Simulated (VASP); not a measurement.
# Ru (P6_3/mmc) in VASP: a series of runs, part 2 of 2

VASP 6.6.1.

### Step 3. Single point, LDA

This run uses another cell than the first one, of 13.09 Å³/atom.

INCAR reads:

```
SYSTEM = Ru
PREC     = Accurate       ! precision mode
ENCUT    = 560            ! plane-wave cutoff, eV
EDIFF    = 1E-6           ! SCF threshold, eV
ISMEAR   = -1             ! smearing method
SIGMA    = 0.1            ! smearing width, eV
LREAL    = .FALSE.        ! projectors in reciprocal space
LASPH    = .TRUE.         ! aspherical terms in the spheres
NELM     = 120            ! most SCF steps
ALGO     = Normal         ! electronic algorithm
ISIF     = 2              ! what is computed and relaxed
LWAVE    = .FALSE.        ! write WAVECAR
LCHARG   = .FALSE.        ! write CHGCAR
NBANDS   = 23             ! bands
GGA_COMPAT= .FALSE.
```

KPOINTS reads:

```
regular mesh
0
G
  20 20 12
  0 0 0
```

POSCAR reads:

```
Ru
1.0
    2.6760604822      0.0000000000      0.0000000000
   -1.3380302411      2.3175363597      0.0000000000
    0.0000000000      0.0000000000      4.2225954752
Ru
2
Direct
    0.3333333333      0.6666666667      0.2500000000
    0.6666666667      0.3333333333      0.7500000000
```

Potentials or basis: VASP PAW LDA potentials, release 64 (Ru_sv).

The run is started by

```bash
$ cat potpaw_LDA.64/Ru_sv/POTCAR > POTCAR
$ mpirun -np 1 vasp_std > vasp.out
```

OUTCAR:

```text
SYSTEM = Ru
   PREC = Accurate
   ENCUT = 560
   EDIFF = 1E-6
   ISMEAR = -1
   LREAL = .FALSE.
   LASPH = .TRUE.
   NELM = 120
   ISIF = 2

 ion  position               nearest neighbor table
   1  0.333  0.667  0.250-   2 2.62   2 2.62   2 2.62   2 2.62   2 2.62   2 2.62
   2  0.667  0.333  0.750-   1 2.62   1 2.62   1 2.62   1 2.62   1 2.62   1 2.62

  LATTYP: Found a hexagonal cell.
 ALAT       =     2.6760604822
 C/A-ratio  =     1.5779148129

  Lattice vectors:

 A1 = (   2.6760604822,   0.0000000000,   0.0000000000)
 A2 = (  -1.3380302411,   2.3175363597,   0.0000000000)
 A3 = (   0.0000000000,   0.0000000000,   4.2225954752)

Analysis of symmetry for initial positions (statically):
=====================================================================
 Subroutine PRICEL returns:
 Original cell was already a primitive cell.

 Routine SETGRP: Setting up the symmetry group for a
 hexagonal supercell.

 Subroutine GETGRP returns: Found 24 space group operations
 (whereof 12 operations were pure point group operations)
 out of a pool of 24 trial point group operations.

The static configuration has the point symmetry D_3d.
 The point group associated with its full space group is D_6h.

Analysis of symmetry for dynamics (positions and initial velocities):
=====================================================================
 Subroutine PRICEL returns:
 Original cell was already a primitive cell.

 Routine SETGRP: Setting up the symmetry group for a
 hexagonal supercell.

 Subroutine GETGRP returns: Found 24 space group operations
 (whereof 12 operations were pure point group operations)
 out of a pool of 24 trial point group operations.

The dynamic configuration has the point symmetry D_3d.
 The point group associated with its full space group is D_6h.

 Subroutine INISYM returns: Found 24 space group operations
 (whereof 12 operations are pure point group operations),
 and found     1 'primitive' translations

----------------------------------------------------------------------------------------

                                     Primitive cell

  volume of cell :      26.1880

  direct lattice vectors                    reciprocal lattice vectors
     2.676060482  0.000000000  0.000000000     0.373683632  0.215746345  0.000000000
    -1.338030241  2.317536360  0.000000000     0.000000000  0.431492691  0.000000000
     0.000000000  0.000000000  4.222595475     0.000000000  0.000000000  0.236821170

  length of vectors
     2.676060482  2.676060482  4.222595475     0.431492691  0.431492691  0.236821170

  position of ions in fractional coordinates (direct lattice)
     0.333333333  0.666666667  0.250000000
     0.666666667  0.333333333  0.750000000

  ion indices of the primitive-cell ions
   primitive index   ion index
                 1           1
                 2           2

----------------------------------------------------------------------------------------

 KPOINTS: regular mesh

Automatic generation of k-mesh.
 Grid dimensions read from file:
 generate k-points for:   20   20   12

 Generating k-lattice:

  Cartesian coordinates                     Fractional coordinates (reciprocal lattice)
     0.018684182  0.010787317  0.000000000     0.050000000  0.000000000  0.000000000
     0.000000000  0.021574635  0.000000000     0.000000000  0.050000000  0.000000000
     0.000000000  0.000000000  0.019735097     0.000000000  0.000000000  0.083333333

  Length of vectors
     0.021574635  0.021574635  0.019735097

  Shift w.r.t. Gamma in fractional coordinates (k-lattice)
     0.000000000  0.000000000  0.000000000

 Subroutine IBZKPT returns following result:
 ===========================================

 Found    308 irreducible k-points:

 Following reciprocal coordinates:
            Coordinates               Weight
  0.000000  0.000000  0.000000      1.000000
  0.050000 -0.000000  0.000000      6.000000
  0.100000 -0.000000  0.000000      6.000000
  0.150000 -0.000000  0.000000      6.000000
  0.200000 -0.000000  0.000000      6.000000
  0.250000  0.000000  0.000000      6.000000
[... 16 lines left out ...]
  0.200000  0.100000  0.000000     12.000000
  0.250000  0.100000  0.000000     12.000000
 [... further k-points ...]
   k-points           NKPTS =    308   k-points in BZ     NKDIM =    308   number of bands    NBANDS=     23
   number of dos      NEDOS =    301   number of ions     NIONS =      2
   total plane-waves  NPLWV =  20736
   dimension x,y,z NGX =    24 NGY =   24 NGZ =   36
   dimension x,y,z NGXF=    48 NGYF=   48 NGZF=   72
   ions per type =               2
   NGX,Y,Z   is equivalent  to a cutoff of  14.91, 14.91, 14.17 a.u.
   NGXF,Y,Z  is equivalent  to a cutoff of  29.82, 29.82, 28.35 a.u.
 SYSTEM =  Ru
   PREC   = accura    normal or accurate (medium, high low for compatibility)
   ISTART =      0    job   : 0-new  1-cont  2-samecut
   ICHARG =      2    charge: 1-file 2-atom 10-const
   ISPIN  =      1    spin polarized calculation?
   LNONCOLLINEAR =      F non collinear calculations
   LSORBIT =      F    spin-orbit coupling
   LASPH  =      T    aspherical Exc in radial PAW
   ENCUT  =  560.0 eV  41.16 Ry    6.42 a.u.   5.16  5.16  8.15*2*pi/ulx,y,z
   NELM   =    120;   NELMIN=  2; NELMDL= -5     # of ELM steps
   EDIFF  = 0.1E-05   stopping-criterion for ELM
   LREAL  =      F    real-space projection
   EDIFFG = 0.1E-04   stopping-criterion for IOM
   NSW    =      0    number of steps for IOM
   IBRION =     -1    ionic relax: 0-MD 1-quasi-New 2-CG
   NFREE  =      0    steps in history (QN), initial steepest desc. (CG)
   ISIF   =      2    stress and relaxation
   ISYM   =      2    0-nonsym 1-usesym 2-fastsym
   POTIM  = 0.5000    time-step for ionic-motion
   TEBEG  =    0.0;   TEEND  =   0.0 temperature during run
   PSTRESS=    0.0 pullay stress
   NELECT =      32.0000    total number of electrons
   NUPDOWN=      -1.0000    fix difference up-down
   EMIN   =  10.00;   EMAX   =-10.00  energy-range for DOS
   EFERMI =   0.00;   METHOD = LEGACY
   ISMEAR =    -1;   SIGMA  =   0.10  broadening in eV -4-tet -1-fermi 0-gaus
   EFERMI_NEDOS =   21; number of points for ismear=-14 and -15
   IALGO  =     38    algorithm
   IMIX   =      4    mixing-type and parameters
     AMIX     =   0.40;   BMIX     =  1.00
     AMIX_MAG =   1.60;   BMIX_MAG =  1.00
  volume/ion in A,a.u.               =      13.09        88.36
  Fermi-wavevector in a.u.,A,eV,Ry     =   1.750213  3.307422 41.677973  3.063245
  Thomas-Fermi vector in A             =   2.820975
   LORBIT       =      0    0 simple, 1 ext, 2 COOP (PROOUT), +10 PAW based schemes
   GGA     = CA    functional components
   LHFCALC =     F    Hartree Fock is set to
   AEXX    =    0.0000 exact exchange contribution
   IVDW    =     0    specifies the selected vdW correction
   LEPSILON=     F    determine dielectric tensor
   LRPA    =     F    only Hartree local field effects (RPA)
 non-spin polarized calculation
  energy-cutoff  :      560.00
  volume of cell :       26.19
 maximum number of plane-waves:       808
 NGX is ok and might be reduce to    24

 number of electron      32.0000001 magnetization

 Free energy of the ion-electron system (eV)
  ---------------------------------------------------
  ext. energy  EPLUGINS =         0.00000000
  ---------------------------------------------------
  free energy    TOTEN  =       -21.42605201 eV

  energy without entropy =      -21.37533202  energy(sigma->0) =      -21.40069202

 E-fermi :  15.7317     XC(G=0): -14.7413

 val. band max:       15.7302383692   @ k =   0.4000   0.0500   0.3333
 cond. band min:      15.7347100030   @ k =   0.4000  -0.0000   0.3333
 fundamental gap:      0.0044716338
 Fermi energy:        15.7316729632

 k-point     1 :       0.0000    0.0000    0.0000
  band No.  band energies     occupation
      1     -57.1075      2.00000
      2     -56.8612      2.00000
      3     -27.8954      2.00000
      4     -26.8265      2.00000
      5     -26.8265      2.00000
      6     -26.6303      2.00000
[... 15 lines left out ...]
     22      30.5802      0.00000
     23      33.1593      0.00000
[... 575 lines left out ...]
      1     -56.9745      2.00000
      2     -56.8219      2.00000
      3     -27.5684      2.00000
      4     -27.3772      2.00000
      5     -27.2331      2.00000
      6     -27.0043      2.00000
[... 15 lines left out ...]
     22      28.5515      0.00000
     23      30.6889      0.00000

 [... further k-points ...]

------------------------ aborting loop because EDIFF is reached ----------------------------------------

  FORCE on cell =-STRESS in cart. coord.  units (eV):
  Direction    XX          YY          ZZ          XY          YZ          ZX
  --------------------------------------------------------------------------------------
  -------------------------------------------------------------------------------------
  Total        0.0874467      0.0874467      0.0913770      0.0000000      0.0000000     -0.0000000
  in kB        5.3499761      5.3499761      5.5904367      0.0000000      0.0000000     -0.0000000
  external PRESSURE =       5.4301296 kB  Pullay stress =       0.0000000 kB

 VOLUME and BASIS-vectors are now :
 -----------------------------------------------------------------------------
  energy-cutoff  :      560.00
  volume of cell :       26.19
      direct lattice vectors                 reciprocal lattice vectors
     2.676060482  0.000000000  0.000000000     0.373683632  0.215746345  0.000000000
    -1.338030241  2.317536360  0.000000000     0.000000000  0.431492691  0.000000000
     0.000000000  0.000000000  4.222595475     0.000000000  0.000000000  0.236821170

 POSITION                                       TOTAL-FORCE (eV/Angst)
 -----------------------------------------------------------------------------------
     -0.00000      1.54502      1.05565        -0.000000     -0.000000      0.000000
      1.33803      0.77251      3.16695         0.000000      0.000000      0.000000
 -----------------------------------------------------------------------------------
    total drift:                                0.000000     -0.000000      0.000000

  FREE ENERGIE OF THE ION-ELECTRON SYSTEM (eV)
  ---------------------------------------------------
  free  energy   TOTEN  =       -21.4260520117 eV

  energy  without entropy=      -21.3753320197  energy(sigma->0) =      -21.40069202
```

Run time: 56 s. Hardware: 1 thread of Intel Xeon 6975P-C (Granite Rapids), shared host; peak memory 0.25 GiB.

What came out:

| Quantity | Value |
| --- | --- |
| Free energy | -21.4261 eV |
| Pressure | 0.5 GPa |
| Band gap on the k mesh | zero (bands 16 and 17 overlap by 3.45 eV) |

### Step 4. Relaxation of cell and atoms, LDA, target pressure 4 GPa, at which the enthalpy is minimised

This run uses another cell than the first one, of 13.09 Å³/atom.

INCAR reads:

```
SYSTEM = Ru
  ALGO = Normal
  EDIFF = 1E-6
  EDIFFG = -0.002
  ENCUT = 600
  IBRION = 2
  ISIF = 3
  ISMEAR = -1
  LASPH = .TRUE.
  LCHARG = .FALSE.
  LREAL = .FALSE.
  LWAVE = .FALSE.
  NELM = 80
  NSW = 100
  PREC = Accurate
  PSTRESS = 40.0
  SIGMA = 0.1
```

KPOINTS reads:

```
k-points
0
G
  20 20 12
  0 0 0
```

POSCAR is that of step 3.

Potentials or basis: VASP PAW LDA potentials, release 64 (Ru_pv).

The run is started by

```bash
$ cat potpaw_LDA.64/Ru_pv/POTCAR > POTCAR
$ mpirun -np 1 vasp_std > vasp.out
```

Wall time 4.3 min (1 thread of Intel Xeon 6975P-C (Granite Rapids), shared host); peak memory 0.26 GiB.

Results (log left out):

* Free energy: -21.4130 eV
* Relaxed volume: 12.99 Å³/atom
* Relaxed cell: a = 2.668 Å, b = 2.668 Å, c = 4.213 Å, α = 90.00°, β = 90.00°, γ = 120.00°
* Space group after relaxing (to 0.1 Å): P6_3/mmc (No. 194)
* Energy change on relaxing (the run minimises the enthalpy): +1.6 meV/atom
* Ionic steps: 15
* Pressure after relaxing: 4.0 GPa
* Band gap on the k mesh: zero (bands 14 and 15 overlap by 3.49 eV)

The path:
| step | energy change (eV) | largest force (eV/Å) | pressure (GPa) | volume (Å³) |
| --- | --- | --- | --- | --- |
| 1 | 0.0000 | 0.0000 | 0.92 | 26.19 |
| 2 | 0.0477 | 0.0000 | 15.80 | 25.25 |
| 3 | 0.0032 | 0.0000 | 3.96 | 25.98 |
| 4 | 0.0033 | 0.0000 | 4.02 | 25.98 |
| 5 | 0.0033 | 0.0000 | 4.03 | 25.98 |
| 6 | 0.0033 | 0.0000 | 4.03 | 25.98 |
| 7 | 0.0033 | 0.0000 | 4.03 | 25.98 |
| 8 | 0.0033 | 0.0000 | 4.03 | 25.98 |
| 9 | 0.0033 | 0.0000 | 4.03 | 25.98 |
| 10 | 0.0033 | 0.0000 | 4.03 | 25.98 |
| 11 | 0.0033 | 0.0000 | 4.03 | 25.98 |
| 12 | 0.0031 | 0.0000 | 3.95 | 25.98 |
| 13 | 0.0032 | 0.0000 | 3.98 | 25.98 |
| 14 | 0.0032 | 0.0000 | 3.96 | 25.98 |
| 15 | 0.0033 | 0.0000 | 3.98 | 25.98 |

Final structure:
```yaml
crystal:
  lattice:
    - [2.66831, 0.00000, 0.00000]
    - [-1.33416, 2.31083, 0.00000]
    - [0.00000, 0.00000, 4.21283]
  atoms:
    - { symbol: Ru, position: [0.33333, 0.66667, 0.25000] }
    - { symbol: Ru, position: [0.66667, 0.33333, 0.75000] }
```

Levels at points of the mesh, in eV from the Fermi level:
```
           k point  band 11  band 12  band 13  band 14  band 15  band 16  band 17  band 18
(0.00, 0.00, 0.00)    -2.61    -2.08    -2.08    -1.53    -1.53     1.25     1.25     1.35
(0.50, 0.00, 0.00)    -2.21    -1.90    -1.64     1.51     1.97     2.07     4.30     6.41
(0.00, 0.00, 0.50)    -3.00    -3.00    -2.88    -2.88     0.57     0.57     0.57     0.57
(0.50, 0.00, 0.50)    -1.17    -1.17     0.46     0.46     1.79     1.79     3.55     3.55
```

Caveat: the cell is relaxed towards a set pressure, so the run minimises the enthalpy, not the energy.

### Step 5. Relaxation of cell and atoms, LDA, target pressure 7 GPa, at which the enthalpy is minimised

This run uses another cell than the first one, of 13.09 Å³/atom.

INCAR reads:

```
SYSTEM = Ru
PREC = Accurate
ENCUT = 600
EDIFF = 1E-7
ISMEAR = -1
SIGMA = 0.1
LREAL = .FALSE.
LASPH = .TRUE.
NELM = 80
ALGO = Normal
ISIF = 3
LWAVE = .FALSE.
LCHARG = .FALSE.
IBRION = 2
NSW = 100
EDIFFG = -0.002
PSTRESS = 70.0
```

KPOINTS reads:

```
regular mesh
0
G
  20 20 12
  0 0 0
```

POSCAR is that of step 4.

The run is started by

```bash
$ cat potpaw_LDA.64/Ru_pv/POTCAR > POTCAR
$ mpirun -np 1 vasp_std > vasp.out
```

Wall time 4.1 min (1 thread of Intel Xeon 6975P-C (Granite Rapids), shared host); peak memory 0.26 GiB.

It converged, with:

| Item | Value |
| --- | --- |
| Free energy | -21.4062 eV |
| Relaxed volume | 12.89 Å³/atom |
| Relaxed cell | a = 2.661 Å, b = 2.661 Å, c = 4.203 Å, α = 90.00°, β = 90.00°, γ = 120.00° |
| Space group after relaxing (to 0.1 Å) | P6_3/mmc (No. 194) |
| Energy change on relaxing (the run minimises the enthalpy) | +5.0 meV/atom |
| Ionic steps | 10 |
| Pressure after relaxing | 7.0 GPa |
| Band gap on the k mesh | zero (bands 14 and 15 overlap by 3.53 eV) |

Step by step:
| step | energy change (eV) | largest force (eV/Å) | pressure (GPa) | volume (Å³) |
| --- | --- | --- | --- | --- |
| 1 | 0.0000 | 0.0000 | 0.93 | 26.19 |
| 2 | 0.1826 | 0.0000 | 33.12 | 24.35 |
| 3 | 0.0096 | 0.0000 | 6.80 | 25.79 |
| 4 | 0.0101 | 0.0000 | 7.04 | 25.78 |
| 5 | 0.0102 | 0.0000 | 7.04 | 25.78 |
| 6 | 0.0101 | 0.0000 | 7.03 | 25.78 |
| 7 | 0.0101 | 0.0000 | 7.04 | 25.78 |
| 8 | 0.0101 | 0.0000 | 7.04 | 25.78 |
| 9 | 0.0097 | 0.0000 | 6.89 | 25.79 |
| 10 | 0.0100 | 0.0000 | 7.00 | 25.78 |

Final structure:
```xyz
2
Lattice="2.6612 0.0000 0.0000 -1.3306 2.3047 0.0000 0.0000 0.0000 4.2032" Properties=species:S:1:pos:R:3 pbc="T T T"
Ru    0.0000    1.5365    1.0508
Ru    1.3306    0.7682    3.1524
```

Levels at points of the mesh, in eV from the Fermi level:
| k point | band 10 | band 11 | band 12 | band 13 | band 14 | band 15 | band 16 | band 17 | band 18 |
| --- | --- | --- | --- | --- | --- | --- | --- | --- | --- |
| (0.00, 0.00, 0.00) | -2.86 | -2.64 | -2.11 | -2.11 | -1.55 | -1.55 | 1.26 | 1.26 | 1.36 |
| (0.50, 0.00, 0.00) | -3.32 | -2.24 | -1.91 | -1.65 | 1.53 | 2.00 | 2.10 | 4.35 | 6.47 |
| (0.00, 0.00, 0.50) | -3.04 | -3.04 | -3.04 | -2.91 | -2.91 | 0.58 | 0.58 | 0.58 | 0.58 |
| (0.50, 0.00, 0.50) | -4.93 | -1.18 | -1.18 | 0.46 | 0.46 | 1.82 | 1.82 | 3.58 | 3.58 |

Caveat: the cell is relaxed towards a set pressure, so the run minimises the enthalpy, not the energy. Zero-point motion and thermal expansion aren't in these numbers.

### Step 6. Single point, LDA

This run uses another cell than the first one, of 13.02 Å³/atom.

INCAR reads:

```
  PREC = Accurate
  ENCUT = 560
  EDIFF = 1E-6
  ISMEAR = -1
  SIGMA = 0.1
  LREAL = False
  LASPH = True
  NELM = 120
  ALGO = Normal
  ISIF = 2
  LWAVE = False
  LCHARG = True
  LELF = True
  LVHAR = True
  NBANDS = 23
  GGA_COMPAT = False
```

KPOINTS reads:

```
regular mesh
0
Gamma
  20 20 12
```

POSCAR reads:

```
Ru
1.0
    2.6710136988      0.0000000000      0.0000000000
   -1.3355068494      2.3131657170      0.0000000000
    0.0000000000      0.0000000000      4.2158186891
Ru
2
Direct
    0.3333333333      0.6666666667      0.2500000000
    0.6666666667      0.3333333333      0.7500000000
```

Potentials or basis: VASP PAW LDA potentials, release 64 (Ru_sv).

The run is started by

```bash
$ cat potpaw_LDA.64/Ru_sv/POTCAR > POTCAR
$ mpirun -np 1 vasp_std > vasp.out
```

Run time: 95 s. Hardware: 1 thread of Intel Xeon Platinum 8259CL at 2.50GHz (Skylake/Cascade Lake), shared host; peak memory 0.26 GiB.

The run converged. Its results:

| Item | Value |
| --- | --- |
| Free energy | -21.4244 eV |
| Pressure | 2.5 GPa |
| Band gap on the k mesh | zero (bands 16 and 17 overlap by 3.48 eV) |

Levels at points of the mesh, in eV from the Fermi level:
```
           k point  band 14  band 15  band 16  band 17  band 18  band 19
(0.00, 0.00, 0.00)    -2.07    -2.07    -1.53    -1.53     1.25     1.25
(0.50, 0.00, 0.00)    -1.90    -1.63     1.50     1.96     2.07     4.29
(0.00, 0.00, 0.50)    -2.99    -2.87    -2.87     0.57     0.57     0.57
(0.50, 0.00, 0.50)    -1.17     0.45     0.45     1.78     1.78     3.54
```

### Step 7. Overview

| task | potentials or basis | cell | cutoff (eV) | gap on the mesh (eV) | pressure (GPa) |
| --- | --- | --- | --- | --- | --- |
| single point | VASP PAW LDA potentials, release 64 (Ru_sv) | a = 2.652, b = 2.652, c = 4.190 Å, angles 90.0, 90.0, 120.0°, 2 atoms | 560 | none | 10.6 |
| single point | VASP PAW LDA potentials, release 64 (Ru_sv) | a = 2.676, b = 2.676, c = 4.223 Å, angles 90.0, 90.0, 120.0°, 2 atoms | 560 | none | 0.5 |
| relaxation of cell and atoms | VASP PAW LDA potentials, release 64 (Ru_pv) | relaxed to 4 GPa from a = 2.676, b = 2.676, c = 4.223 Å, angles 90.0, 90.0, 120.0°, 2 atoms | 600 | none | 4.0 |
| relaxation of cell and atoms | VASP PAW LDA potentials, release 64 (Ru_pv) | relaxed to 7 GPa from a = 2.676, b = 2.676, c = 4.223 Å, angles 90.0, 90.0, 120.0°, 2 atoms | 600 | none | 7.0 |
| single point | VASP PAW LDA potentials, release 64 (Ru_sv) | a = 2.671, b = 2.671, c = 4.216 Å, angles 90.0, 90.0, 120.0°, 2 atoms | 560 | none | 2.5 |

Alike in all rows: level LDA; no spin polarisation; k mesh 20 × 20 × 12; smearing fermi-dirac 0.1 eV.

Caveats: the cell is relaxed towards a set pressure, so the run minimises the enthalpy, not the energy (at least some runs); the cell stands under pressure (at least some runs).

Absolute energies hang on the potentials; compare differences alone.
